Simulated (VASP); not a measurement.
# WS2 in VASP: further runs

Aim: see how the results for WS2 move with the level of theory and the settings. Levels: PBE+D4, PBE, BLYP+D4, BLYP+D3(BJ). Tasks: single point, relaxation of cell and atoms.

Everything below comes from runs of VASP 6.6.1. Logs are shortened: lines on timing, memory, paths and dates and some standing lists are left out, and cuts for length are marked.

**1. The cell of the first run**

The cell holds a slab with vacuum, 3 atoms: a = 3.158 Å, b = 3.158 Å, c = 16.945 Å, α = 90.00°, β = 90.00°, γ = 120.00°.

**2. Single point, PBE+D4**

The input, INCAR:

```
PREC = Accurate
ENCUT = 520
EDIFF = 1E-7
ISMEAR = -1
SIGMA = 0.05
LREAL = False
LASPH = True
NELM = 100
ALGO = Normal
ISIF = 2
LWAVE = False
LCHARG = False
GGA = PE
IVDW = 13
NBANDS = 20
```

The input, KPOINTS:

```
regular mesh
0
Gamma
  10 10 2
```

The input, POSCAR:

```
WS2
1.0
    3.1578319360      0.0000000000      0.0000000000
   -1.5789159680      2.7347626775      0.0000000000
    0.0000000000      0.0000000000     16.9445549989
W S
1 2
Direct
    0.0000000000      0.0000000000      0.0000000000
    0.3333333333      0.6666666667      0.0929728111
    0.3333333333      0.6666666667      0.9070271889
```

Potentials or basis: VASP PAW PBE potentials, release 64 (W_sv, S).

Launch:

```
cat potpaw_PBE.64/W_sv/POTCAR potpaw_PBE.64/S/POTCAR > POTCAR
mpirun -np 1 vasp_std > vasp.out
```

OUTCAR:

```text
PREC = Accurate
   ENCUT = 520
   EDIFF = 1E-7
   ISMEAR = -1
   LREAL = False
   LASPH = True
   NELM = 100
   ISIF = 2
   GGA = PE
   IVDW = 13

 ion  position               nearest neighbor table
   1  0.000  0.000  0.000-   2 2.41   3 2.41   2 2.41   3 2.41   2 2.41   3 2.41
   2  0.333  0.667  0.093-   1 2.41   1 2.41   1 2.41
   3  0.333  0.667  0.907-   1 2.41   1 2.41   1 2.41

  LATTYP: Found a hexagonal cell.
 ALAT       =     3.1578319360
 C/A-ratio  =     5.3658824606

  Lattice vectors:

 A1 = (   3.1578319360,   0.0000000000,   0.0000000000)
 A2 = (  -1.5789159680,   2.7347626775,   0.0000000000)
 A3 = (   0.0000000000,   0.0000000000,  16.9445549989)

Analysis of symmetry for initial positions (statically):
=====================================================================
 Subroutine PRICEL returns:
 Original cell was already a primitive cell.

 Routine SETGRP: Setting up the symmetry group for a
 hexagonal supercell.

 Subroutine GETGRP returns: Found 12 space group operations
 (whereof 12 operations were pure point group operations)
 out of a pool of 24 trial point group operations.

The static configuration has the point symmetry D_3h.

Analysis of symmetry for dynamics (positions and initial velocities):
=====================================================================
 Subroutine PRICEL returns:
 Original cell was already a primitive cell.

 Routine SETGRP: Setting up the symmetry group for a
 hexagonal supercell.

 Subroutine GETGRP returns: Found 12 space group operations
 (whereof 12 operations were pure point group operations)
 out of a pool of 24 trial point group operations.

The dynamic configuration has the point symmetry D_3h.

 Subroutine INISYM returns: Found 12 space group operations
 (whereof 12 operations are pure point group operations),
 and found     1 'primitive' translations

----------------------------------------------------------------------------------------

                                     Primitive cell

  volume of cell :     146.3318

  direct lattice vectors                    reciprocal lattice vectors
     3.157831936  0.000000000  0.000000000     0.316672964  0.182831221  0.000000000
    -1.578915968  2.734762678  0.000000000     0.000000000  0.365662442  0.000000000
     0.000000000  0.000000000 16.944554999     0.000000000  0.000000000  0.059016008

  length of vectors
     3.157831936  3.157831936 16.944554999     0.365662442  0.365662442  0.059016008

  position of ions in fractional coordinates (direct lattice)
     0.000000000  0.000000000  0.000000000
     0.333333333  0.666666667  0.092972811
     0.333333333  0.666666667  0.907027189

  ion indices of the primitive-cell ions
   primitive index   ion index
                 1           1
                 2           2
                 3           3

----------------------------------------------------------------------------------------

 KPOINTS: regular mesh

Automatic generation of k-mesh.
 Grid dimensions read from file:
 generate k-points for:   10   10    2

 Generating k-lattice:

  Cartesian coordinates                     Fractional coordinates (reciprocal lattice)
     0.031667296  0.018283122  0.000000000     0.100000000  0.000000000  0.000000000
     0.000000000  0.036566244  0.000000000     0.000000000  0.100000000  0.000000000
     0.000000000  0.000000000  0.029508004     0.000000000  0.000000000  0.500000000

  Length of vectors
     0.036566244  0.036566244  0.029508004

  Shift w.r.t. Gamma in fractional coordinates (k-lattice)
     0.000000000  0.000000000  0.000000000

 Subroutine IBZKPT returns following result:
 ===========================================

 Found     28 irreducible k-points:

 Following reciprocal coordinates:
            Coordinates               Weight
  0.000000  0.000000  0.000000      1.000000
  0.100000  0.000000  0.000000      6.000000
  0.200000  0.000000  0.000000      6.000000
  0.300000  0.000000  0.000000      6.000000
  0.400000  0.000000  0.000000      6.000000
  0.500000  0.000000  0.000000      3.000000
[... 16 lines left out ...]
  0.300000  0.100000  0.500000     12.000000
  0.400000  0.100000  0.500000     12.000000
 [... further k-points ...]
   k-points           NKPTS =     28   k-points in BZ     NKDIM =     28   number of bands    NBANDS=     20
   number of dos      NEDOS =    301   number of ions     NIONS =      3
   total plane-waves  NPLWV =  72576
   dimension x,y,z NGX =    24 NGY =   24 NGZ =  126
   dimension x,y,z NGXF=    48 NGYF=   48 NGZF=  252
   ions per type =               1   2
   NGX,Y,Z   is equivalent  to a cutoff of  12.63, 12.63, 12.36 a.u.
   NGXF,Y,Z  is equivalent  to a cutoff of  25.27, 25.27, 24.72 a.u.
 SYSTEM =  unknown system
   PREC   = accura    normal or accurate (medium, high low for compatibility)
   ISTART =      0    job   : 0-new  1-cont  2-samecut
   ICHARG =      2    charge: 1-file 2-atom 10-const
   ISPIN  =      1    spin polarized calculation?
   LNONCOLLINEAR =      F non collinear calculations
   LSORBIT =      F    spin-orbit coupling
   LASPH  =      T    aspherical Exc in radial PAW
   ENCUT  =  520.0 eV  38.22 Ry    6.18 a.u.   5.87  5.87 31.51*2*pi/ulx,y,z
   NELM   =    100;   NELMIN=  2; NELMDL= -5     # of ELM steps
   EDIFF  = 0.1E-06   stopping-criterion for ELM
   LREAL  =      F    real-space projection
   EDIFFG = 0.1E-05   stopping-criterion for IOM
   NSW    =      0    number of steps for IOM
   IBRION =     -1    ionic relax: 0-MD 1-quasi-New 2-CG
   NFREE  =      0    steps in history (QN), initial steepest desc. (CG)
   ISIF   =      2    stress and relaxation
   ISYM   =      2    0-nonsym 1-usesym 2-fastsym
   POTIM  = 0.5000    time-step for ionic-motion
   TEBEG  =    0.0;   TEEND  =   0.0 temperature during run
   PSTRESS=    0.0 pullay stress
   NELECT =      26.0000    total number of electrons
   NUPDOWN=      -1.0000    fix difference up-down
   EMIN   =  10.00;   EMAX   =-10.00  energy-range for DOS
   EFERMI =   0.00;   METHOD = LEGACY
   ISMEAR =    -1;   SIGMA  =   0.05  broadening in eV -4-tet -1-fermi 0-gaus
   EFERMI_NEDOS =   21; number of points for ismear=-14 and -15
   IALGO  =     38    algorithm
   IMIX   =      4    mixing-type and parameters
     AMIX     =   0.40;   BMIX     =  1.00
     AMIX_MAG =   1.60;   BMIX_MAG =  1.00
  volume/ion in A,a.u.               =      48.78       329.17
  Fermi-wavevector in a.u.,A,eV,Ry     =   0.920350  1.739209 11.524734  0.847044
  Thomas-Fermi vector in A             =   2.045646
   LORBIT       =      0    0 simple, 1 ext, 2 COOP (PROOUT), +10 PAW based schemes
   GGA     = PE    functional components
   LHFCALC =     F    Hartree Fock is set to
   AEXX    =    0.0000 exact exchange contribution
   IVDW    =    13    specifies the selected vdW correction
   LEPSILON=     F    determine dielectric tensor
   LRPA    =     F    only Hartree local field effects (RPA)
 non-spin polarized calculation
  energy-cutoff  :      520.00
  volume of cell :      146.33
 maximum number of plane-waves:      3968
 NGX is ok and might be reduce to    24
   NGX = 11   NGY = 11   NGZ = 63

 number of electron      25.9999999 magnetization

 Free energy of the ion-electron system (eV)
  ---------------------------------------------------
  ext. energy  EPLUGINS =         0.00000000
  ---------------------------------------------------
  free energy    TOTEN  =       -23.66531218 eV

  energy without entropy =      -23.66531218  energy(sigma->0) =      -23.66531218

 E-fermi :  -0.1418     XC(G=0):  -4.5883

 val. band max:       -1.2495525553   @ k =   0.0000   0.0000   0.0000
 cond. band min:       0.9748986356   @ k =   0.2000   0.1000   0.0000
 fundamental gap:      2.2244511909
 Fermi energy:        -0.1417978991

 k-point     1 :       0.0000    0.0000    0.0000
  band No.  band energies     occupation
      1     -75.1106      2.00000
      2     -39.3636      2.00000
      3     -39.1885      2.00000
      4     -39.1885      2.00000
      5     -15.9388      2.00000
      6     -14.3104      2.00000
[... 12 lines left out ...]
     19       4.3076      0.00000
     20       4.5157      0.00000

 k-point     2 :       0.1000    0.0000    0.0000
  band No.  band energies     occupation
      1     -75.1088      2.00000
      2     -39.3573      2.00000
      3     -39.2236      2.00000
      4     -39.1966      2.00000
      5     -15.7703      2.00000
      6     -14.2471      2.00000
[... 12 lines left out ...]
     19       4.5088      0.00000
     20       5.0999      0.00000

 k-point     3 :       0.2000    0.0000    0.0000
  band No.  band energies     occupation
      1     -75.1041      2.00000
      2     -39.3407      2.00000
      3     -39.3147      2.00000
      4     -39.2179      2.00000
      5     -15.3013      2.00000
      6     -14.0718      2.00000
[... 12 lines left out ...]
     19       5.0767      0.00000
     20       5.9823      0.00000

 k-point     4 :       0.3000    0.0000    0.0000
  band No.  band energies     occupation
      1     -75.0984      2.00000
      2     -39.4253      2.00000
      3     -39.3201      2.00000
      4     -39.2441      2.00000
      5     -14.6457      2.00000
      6     -13.8318      2.00000
[... 12 lines left out ...]
     19       5.8696      0.00000
     20       6.2497      0.00000

 k-point     5 :       0.4000    0.0000    0.0000
  band No.  band energies     occupation
      1     -75.0937      2.00000
      2     -39.5133      2.00000
      3     -39.3033      2.00000
      4     -39.2652      2.00000
      5     -14.0177      2.00000
      6     -13.6132      2.00000
[... 12 lines left out ...]
     19       6.3789      0.00000
     20       6.4272      0.00000

 k-point     6 :       0.5000    0.0000    0.0000
  band No.  band energies     occupation
      1     -75.0919      2.00000
      2     -39.5466      2.00000
      3     -39.2969      2.00000
      4     -39.2732      2.00000
      5     -13.7412      2.00000
      6     -13.5223      2.00000
[... 12 lines left out ...]
     19       6.5423      0.00000
     20       6.7655      0.00000

 k-point     7 :       0.1000    0.1000    0.0000
  band No.  band energies     occupation
      1     -75.1056      2.00000
      2     -39.3458      2.00000
      3     -39.2842      2.00000
      4     -39.2139      2.00000
      5     -15.4510      2.00000
      6     -14.1274      2.00000
[... 12 lines left out ...]
     19       4.8979      0.00000
     20       5.8450      0.00000
[... 277 lines left out ...]
 k-point    20 :       0.5000    0.0000    0.5000
  band No.  band energies     occupation
      1     -75.0919      2.00000
      2     -39.5466      2.00000
      3     -39.2969      2.00000
      4     -39.2732      2.00000
      5     -13.7412      2.00000
      6     -13.5223      2.00000
[... 12 lines left out ...]
     19       6.5420      0.00000
     20       6.7665      0.00000

 k-point    21 :       0.1000    0.1000    0.5000
  band No.  band energies     occupation
      1     -75.1056      2.00000
      2     -39.3458      2.00000
      3     -39.2842      2.00000
      4     -39.2139      2.00000
      5     -15.4511      2.00000
      6     -14.1274      2.00000
[... 12 lines left out ...]
     19       4.8014      0.00000
     20       6.0986      0.00000

 k-point    22 :       0.2000    0.1000    0.5000
  band No.  band energies     occupation
      1     -75.1004      2.00000
      2     -39.3788      2.00000
      3     -39.3272      2.00000
      4     -39.2438      2.00000
      5     -14.8850      2.00000
      6     -13.9165      2.00000
[... 12 lines left out ...]
     19       5.4894      0.00000
     20       6.7790      0.00000

 k-point    23 :       0.3000    0.1000    0.5000
  band No.  band energies     occupation
      1     -75.0951      2.00000
      2     -39.4716      2.00000
      3     -39.3085      2.00000
      4     -39.2739      2.00000
      5     -14.2294      2.00000
      6     -13.6784      2.00000
[... 12 lines left out ...]
     19       6.3666      0.00000
     20       6.3703      0.00000

 k-point    24 :       0.4000    0.1000    0.5000
  band No.  band energies     occupation
      1     -75.0919      2.00000
      2     -39.5282      2.00000
      3     -39.2970      2.00000
      4     -39.2924      2.00000
      5     -13.7529      2.00000
      6     -13.5134      2.00000
[... 12 lines left out ...]
     19       7.0028      0.00000
     20       7.1132      0.00000

 [... further k-points ...]

------------------------ aborting loop because EDIFF is reached ----------------------------------------

  DFT-D4 for vdW energy calculation

  Edisp (eV):   -1.03621

  FORCE on cell =-STRESS in cart. coord.  units (eV):
  Direction    XX          YY          ZZ          XY          YZ          ZX
  --------------------------------------------------------------------------------------
  -------------------------------------------------------------------------------------
  Total      -0.01852    -0.01852    -0.02070     0.00000     0.00000     0.00000
  in kB      -0.20274    -0.20274    -0.22662     0.00000     0.00000     0.00000
  external pressure =       -0.21 kB  Pullay stress =        0.00 kB

 VOLUME and BASIS-vectors are now :
 -----------------------------------------------------------------------------
  energy-cutoff  :      520.00
  volume of cell :      146.33
      direct lattice vectors                 reciprocal lattice vectors
     3.157831936  0.000000000  0.000000000     0.316672964  0.182831221  0.000000000
    -1.578915968  2.734762678  0.000000000     0.000000000  0.365662442  0.000000000
     0.000000000  0.000000000 16.944554999     0.000000000  0.000000000  0.059016008

 POSITION                                       TOTAL-FORCE (eV/Angst)
 -----------------------------------------------------------------------------------
      0.00000      0.00000      0.00000         0.000000     -0.000000      0.000000
     -0.00000      1.82318      1.57538        -0.000000      0.000000     -0.002215
     -0.00000      1.82318     15.36917        -0.000000      0.000000      0.002215
 -----------------------------------------------------------------------------------
    total drift:                                0.000000     -0.000000     -0.000000

  FREE ENERGIE OF THE ION-ELECTRON SYSTEM (eV)
  ---------------------------------------------------
  free  energy   TOTEN  =       -24.7015172327 eV

  energy  without entropy=      -24.7015172326  energy(sigma->0) =      -24.70151723
```

Wall time 2.4 min (1 thread of Intel Xeon 8259CL, shared host); peak memory 0.28 GiB.

Results:

```yaml
Free_energy: -24.7015 eV
Band_gap_on_the_k_mesh: 2.22 eV (least direct gap 2.27 eV)
Dispersion_energy_per_atom: -0.345 eV
```

Forces in eV/Å, atoms in the order of the input:
```
W    0.000  0.000  0.000
S    0.000  0.000 -0.002
S    0.000  0.000  0.002
```

Levels at points of the mesh, in eV from the valence-band top:
```csv
k point,band 9,band 10,band 11,band 12,band 13,band 14,band 15,band 16,band 17,band 18
"(0.00, 0.00, 0.00)",-2.67,-2.07,-1.43,-1.43,0.00,3.08,3.08,3.22,3.22,5.12
"(0.50, 0.00, 0.00)",-4.34,-3.26,-2.08,-1.08,-0.82,3.10,3.52,4.21,4.90,5.32
"(0.00, 0.00, 0.50)",-2.67,-2.07,-1.43,-1.43,0.00,3.08,3.08,3.22,3.22,5.20
"(0.50, 0.00, 0.50)",-4.34,-3.26,-2.08,-1.08,-0.82,3.10,3.52,4.21,4.90,5.32
```

Caveat: spin-orbit coupling is left out, which moves the levels of the heavy elements.

[end of part 1 of 2]
